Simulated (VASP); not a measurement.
# La2AlCo2C (Immm) in VASP: single point with r2SCAN

Aim: the single point of La2AlCo2C with r2SCAN.

All numbers are computed with VASP 6.6.1; they aren't measurements. Logs are shortened: lines on timing, memory, paths and dates and some standing lists are left out, and cuts for length are marked.

### 1 The cell of the first run

It takes space group Immm (No. 71, orthorhombic). Conventional cell: a = 4.195 Å, b = 6.039 Å, c = 9.011 Å, α = 90.00°, β = 90.00°, γ = 90.00°. Within 3.6 Å of La (site symmetry mm2) lie 2 C at 2.71 Å and 6 Co at 3.06 to 3.23 Å and 1 La at 3.44 Å and 4 Al at 3.48 to 3.49 Å. Within 3.2 Å of Al (site symmetry mmm) lie 4 Co at 2.45 Å. Co (site symmetry m2m) has 1 C at 1.76 Å within 2.3 Å. Within 2.3 Å of C (site symmetry mmm) lie 2 Co at 1.76 Å.

### 2 Single point, r2SCAN

POSCAR

```
La2AlCo2C
1.0
   -2.0975425979      3.0193610938      4.5052615358
    2.0975425979     -3.0193610938      4.5052615358
    2.0975425979      3.0193610938     -4.5052615358
La Al Co C
2 1 2 1
Direct
    0.1909634265      0.6909634265      0.5000000000
    0.8090365735      0.3090365735      0.5000000000
    0.5000000000      0.5000000000      0.0000000000
    0.2908887998      0.0000000000      0.2908887998
    0.7091112002      0.0000000000      0.7091112002
    0.0000000000      0.0000000000      0.0000000000
```

INCAR.step1

```
  PREC = Accurate
  ENCUT = 520
  ISMEAR = 0
  SIGMA = 0.1
  LREAL = False
  LASPH = True
  NELM = 100
  NBANDS = 32
  GGA = PE
  ALGO = Normal
  EDIFF = 1E-4
  LWAVE = True
  LCHARG = False
```

INCAR.step2

```
  PREC = Accurate
  ENCUT = 520
  EDIFF = 1E-7
  ISMEAR = 0
  SIGMA = 0.1
  LREAL = False
  LASPH = True
  NELM = 100
  ALGO = Normal
  ISIF = 2
  LWAVE = False
  LCHARG = True
  METAGGA = R2SCAN
  LMIXTAU = True
  LELF = True
  LVHAR = True
  NBANDS = 32
  ISTART = 1
```

KPOINTS

```
Automatic mesh
0
Gamma
  6 6 6
```

Potentials or basis: VASP PAW PBE potentials, release 64 (La, Al, Co, C).

The run is started by

```sh
> cat potpaw_PBE.64/La/POTCAR potpaw_PBE.64/Al/POTCAR potpaw_PBE.64/Co/POTCAR potpaw_PBE.64/C/POTCAR > POTCAR
> cp INCAR.step1 INCAR
> mpirun -np 1 vasp_std > vasp.out
> cp INCAR.step2 INCAR
> mpirun -np 1 vasp_std > vasp.out
```

OUTCAR:

```text
PREC = Accurate
   ENCUT = 520
   EDIFF = 1E-7
   ISMEAR = 0
   LREAL = False
   LASPH = True
   NELM = 100
   ISIF = 2
   METAGGA = R2SCAN
   ISTART = 1

 ion  position               nearest neighbor table
   1  0.191  0.691  0.500-   6 2.71   6 2.71   5 3.06   4 3.06   5 3.23   4 3.23   4 3.23   5 3.23
                             2 3.44   3 3.48   3 3.48   3 3.49   3 3.49
   2  0.809  0.309  0.500-   6 2.71   6 2.71   5 3.06   4 3.06   4 3.23   5 3.23   5 3.23   4 3.23
                             1 3.44   3 3.48   3 3.48   3 3.49   3 3.49
   3  0.500  0.500  0.000-   5 2.45   4 2.45   5 2.45   4 2.45   1 3.48   2 3.48   1 3.48   2 3.48
                             1 3.49   1 3.49   2 3.49   2 3.49
   4  0.291  0.000  0.291-   6 1.76   3 2.45   3 2.45   5 2.53   1 3.06   2 3.06   2 3.23   1 3.23
                             1 3.23   2 3.23
   5  0.709  0.000  0.709-   6 1.76   3 2.45   3 2.45   4 2.53   2 3.06   1 3.06   1 3.23   2 3.23
                             2 3.23   1 3.23
   6  0.000  0.000  0.000-   4 1.76   5 1.76   1 2.71   2 2.71   1 2.71   2 2.71

  LATTYP: Found a body centered orthorhombic cell.
 ALAT       =     4.1950851958
 B/A-ratio  =     1.4394754590
 C/A-ratio  =     2.1478760624

  Lattice vectors:

 A1 = (  -2.0975425979,   3.0193610938,   4.5052615358)
 A2 = (   2.0975425979,  -3.0193610938,   4.5052615358)
 A3 = (   2.0975425979,   3.0193610938,  -4.5052615358)

Analysis of symmetry for initial positions (statically):
=====================================================================
 Subroutine PRICEL returns:
 Original cell was already a primitive cell.

 Routine SETGRP: Setting up the symmetry group for a
 body centered orthorhombic supercell.

 Subroutine GETGRP returns: Found  8 space group operations
 (whereof  8 operations were pure point group operations)
 out of a pool of  8 trial point group operations.

The static configuration has the point symmetry D_2h.

Analysis of symmetry for dynamics (positions and initial velocities):
=====================================================================
 Subroutine PRICEL returns:
 Original cell was already a primitive cell.

 Routine SETGRP: Setting up the symmetry group for a
 body centered orthorhombic supercell.

 Subroutine GETGRP returns: Found  8 space group operations
 (whereof  8 operations were pure point group operations)
 out of a pool of  8 trial point group operations.

The dynamic configuration has the point symmetry D_2h.

 Subroutine INISYM returns: Found  8 space group operations
 (whereof  8 operations are pure point group operations),
 and found     1 'primitive' translations

----------------------------------------------------------------------------------------

                                     Primitive cell

  volume of cell :     114.1316

  direct lattice vectors                    reciprocal lattice vectors
    -2.097542598  3.019361094  4.505261536     0.000000000  0.165597948  0.110981348
     2.097542598 -3.019361094  4.505261536     0.238374182  0.000000000  0.110981348
     2.097542598  3.019361094 -4.505261536     0.238374182  0.165597948  0.000000000

  length of vectors
     5.814946936  5.814946936  5.814946936     0.199347786  0.262943169  0.290249773

  position of ions in fractional coordinates (direct lattice)
     0.190963426  0.690963426  0.500000000
     0.809036574  0.309036574  0.500000000
     0.500000000  0.500000000  0.000000000
     0.290888800  0.000000000  0.290888800
     0.709111200  0.000000000  0.709111200
     0.000000000  0.000000000  0.000000000

  ion indices of the primitive-cell ions
   primitive index   ion index
                 1           1
                 2           2
                 3           3
                 4           4
                 5           5
                 6           6

----------------------------------------------------------------------------------------

 KPOINTS: Automatic mesh

Automatic generation of k-mesh.
 Grid dimensions read from file:
 generate k-points for:    6    6    6

 Generating k-lattice:

  Cartesian coordinates                     Fractional coordinates (reciprocal lattice)
     0.000000000  0.027599658  0.018496891     0.166666667  0.000000000  0.000000000
     0.039729030  0.000000000  0.018496891     0.000000000  0.166666667 -0.000000000
     0.039729030  0.027599658  0.000000000     0.000000000 -0.000000000  0.166666667

  Length of vectors
     0.033224631  0.043823861  0.048374962

  Shift w.r.t. Gamma in fractional coordinates (k-lattice)
     0.000000000  0.000000000  0.000000000

 Subroutine IBZKPT returns following result:
 ===========================================

 Found     46 irreducible k-points:

 Following reciprocal coordinates:
            Coordinates               Weight
  0.000000  0.000000  0.000000      1.000000
  0.166667 -0.000000  0.000000      4.000000
  0.333333 -0.000000  0.000000      4.000000
  0.500000 -0.000000  0.000000      2.000000
  0.000000  0.166667  0.000000      4.000000
  0.166667  0.166667  0.000000      8.000000
[... 16 lines left out ...]
 -0.166667  0.166667  0.166667      2.000000
  0.166667  0.333333  0.166667      4.000000
 [... further k-points ...]
   k-points           NKPTS =     46   k-points in BZ     NKDIM =     46   number of bands    NBANDS=     32
   number of dos      NEDOS =    301   number of ions     NIONS =      6
   total plane-waves  NPLWV = 110592
   dimension x,y,z NGX =    48 NGY =   48 NGZ =   48
   dimension x,y,z NGXF=    96 NGYF=   96 NGZF=   96
   ions per type =               2   1   2   1
   NGX,Y,Z   is equivalent  to a cutoff of  13.72, 13.72, 13.72 a.u.
   NGXF,Y,Z  is equivalent  to a cutoff of  27.45, 27.45, 27.45 a.u.
 SYSTEM =  unknown system
   PREC   = accura    normal or accurate (medium, high low for compatibility)
   ISTART =      1    job   : 0-new  1-cont  2-samecut
   ICHARG =      0    charge: 1-file 2-atom 10-const
   ISPIN  =      1    spin polarized calculation?
   LNONCOLLINEAR =      F non collinear calculations
   LSORBIT =      F    spin-orbit coupling
   LASPH  =      T    aspherical Exc in radial PAW
   ENCUT  =  520.0 eV  38.22 Ry    6.18 a.u.  10.81 10.81 10.81*2*pi/ulx,y,z
   NELM   =    100;   NELMIN=  2; NELMDL=  0     # of ELM steps
   EDIFF  = 0.1E-06   stopping-criterion for ELM
   LREAL  =      F    real-space projection
   EDIFFG = 0.1E-05   stopping-criterion for IOM
   NSW    =      0    number of steps for IOM
   IBRION =     -1    ionic relax: 0-MD 1-quasi-New 2-CG
   NFREE  =      0    steps in history (QN), initial steepest desc. (CG)
   ISIF   =      2    stress and relaxation
   ISYM   =      2    0-nonsym 1-usesym 2-fastsym
   POTIM  = 0.5000    time-step for ionic-motion
   TEBEG  =    0.0;   TEEND  =   0.0 temperature during run
   PSTRESS=    0.0 pullay stress
   NELECT =      47.0000    total number of electrons
   NUPDOWN=      -1.0000    fix difference up-down
   EMIN   =  10.00;   EMAX   =-10.00  energy-range for DOS
   EFERMI =   0.00;   METHOD = LEGACY
   ISMEAR =     0;   SIGMA  =   0.10  broadening in eV -4-tet -1-fermi 0-gaus
   EFERMI_NEDOS =   21; number of points for ismear=-14 and -15
   IALGO  =     38    algorithm
   IMIX   =      4    mixing-type and parameters
     AMIX     =   0.40;   BMIX     =  1.00
     AMIX_MAG =   1.60;   BMIX_MAG =  1.00
  volume/ion in A,a.u.               =      19.02       128.37
  Fermi-wavevector in a.u.,A,eV,Ry     =   1.217976  2.301641 20.183784  1.483466
  Thomas-Fermi vector in A             =   2.353278
   LORBIT       =      0    0 simple, 1 ext, 2 COOP (PROOUT), +10 PAW based schemes
   METAGGA = R2SCAN    functional components
   LHFCALC =     F    Hartree Fock is set to
   AEXX    =    0.0000 exact exchange contribution
   IVDW    =     0    specifies the selected vdW correction
   LEPSILON=     F    determine dielectric tensor
   LRPA    =     F    only Hartree local field effects (RPA)
 non-spin polarized calculation
 Gauss-broadening in eV      SIGMA  =   0.10
  energy-cutoff  :      520.00
  volume of cell :      114.13
 maximum number of plane-waves:      3096
 NGX is ok and might be reduce to    48
   NGX = 21   NGY = 21   NGZ = 21

 number of electron      47.0000003 magnetization

 Free energy of the ion-electron system (eV)
  ---------------------------------------------------
  ext. energy  EPLUGINS =         0.00000000
  ---------------------------------------------------
  free energy    TOTEN  =      -104.53448515 eV

  energy without entropy =     -104.51757520  energy(sigma->0) =     -104.52603018

 E-fermi :   8.5835     XC(G=0): -11.3926

 val. band max:        8.5385508010   @ k =   0.3333  -0.1667   0.1667
 cond. band min:       8.5845369584   @ k =  -0.3333   0.5000   0.1667
 fundamental gap:      0.0459861574
 Fermi energy:         8.5835224473

 k-point     1 :       0.0000    0.0000    0.0000
  band No.  band energies     occupation
      1     -25.2241      2.00000
      2     -25.0238      2.00000
      3      -8.9894      2.00000
      4      -8.8534      2.00000
      5      -8.4137      2.00000
      6      -8.2872      2.00000
[... 24 lines left out ...]
     31      11.0325      0.00000
     32      11.0672      0.00000

 k-point     2 :       0.1667   -0.0000    0.0000
  band No.  band energies     occupation
      1     -25.2135      2.00000
      2     -25.0343      2.00000
      3      -9.0112      2.00000
      4      -8.8270      2.00000
      5      -8.4174      2.00000
      6      -8.2834      2.00000
[... 24 lines left out ...]
     31      11.0601      0.00000
     32      11.0801      0.00000
[... 733 lines left out ...]
     31      10.9724      0.00000
     32      11.1831      0.00000

 k-point    24 :       0.1667    0.3333    0.1667
  band No.  band energies     occupation
      1     -25.1465      2.00000
      2     -25.0588      2.00000
      3      -9.0705      2.00000
      4      -8.9167      2.00000
      5      -8.8460      2.00000
      6      -8.3505      2.00000
[... 24 lines left out ...]
     31      10.8951      0.00000
     32      10.9364      0.00000

 [... further k-points ...]

------------------------ aborting loop because EDIFF is reached ----------------------------------------

  FORCE on cell =-STRESS in cart. coord.  units (eV):
  Direction    XX          YY          ZZ          XY          YZ          ZX
  --------------------------------------------------------------------------------------
  -------------------------------------------------------------------------------------
  Total       -0.3457513      0.4144845     -0.2114673     -0.0000000      0.0000000      0.0000000
  in kB       -4.8536505      5.8185271     -2.9685745     -0.0000000      0.0000000      0.0000000
  external PRESSURE =      -0.6678993 kB  Pullay stress =       0.0000000 kB

 VOLUME and BASIS-vectors are now :
 -----------------------------------------------------------------------------
  energy-cutoff  :      520.00
  volume of cell :      114.13
      direct lattice vectors                 reciprocal lattice vectors
    -2.097542598  3.019361094  4.505261536     0.000000000  0.165597948  0.110981348
     2.097542598 -3.019361094  4.505261536     0.238374182  0.000000000  0.110981348
     2.097542598  3.019361094 -4.505261536     0.238374182  0.165597948  0.000000000

 POSITION                                       TOTAL-FORCE (eV/Angst)
 -----------------------------------------------------------------------------------
      2.09754      0.00000      1.72068         0.000000     -0.000000      0.022878
     -0.00000      3.01936      2.78458        -0.000000     -0.000000     -0.022878
      0.00000      0.00000      4.50526        -0.000000     -0.000000     -0.000000
      0.00000      1.75660      0.00000        -0.000000      0.129150     -0.000000
      0.00000      4.28213      0.00000        -0.000000     -0.129150     -0.000000
      0.00000      0.00000      0.00000        -0.000000     -0.000000     -0.000000
 -----------------------------------------------------------------------------------
    total drift:                                0.000000      0.000000     -0.000000

  FREE ENERGIE OF THE ION-ELECTRON SYSTEM (eV)
  ---------------------------------------------------
  free  energy   TOTEN  =      -104.5344851496 eV

  energy  without entropy=     -104.5175752030  energy(sigma->0) =     -104.52603018
```

Wall time 28 min (1 thread of AMD EPYC 7R43 (Zen 3), shared host); peak memory 0.47 GiB.

Results:

| Quantity | Value |
| --- | --- |
| Free energy | -104.5345 eV |
| Pressure | -0.1 GPa |
| Largest force | 0.129 eV/Å |
| Band gap on the k mesh | zero (an odd number of electrons rules out a gap without spin polarisation) |

Forces in eV/Å, atoms in the order of the input:
```
La   0.000  0.000  0.023
La   0.000  0.000 -0.023
Al   0.000  0.000  0.000
Co   0.000  0.129  0.000
Co   0.000 -0.129  0.000
C    0.000  0.000  0.000
```

Caveat: the PAW data sets were made with another functional, which shifts forces and pressure a little; spin-orbit coupling is left out, which moves the levels of the heavy elements; the run has no spin polarisation.
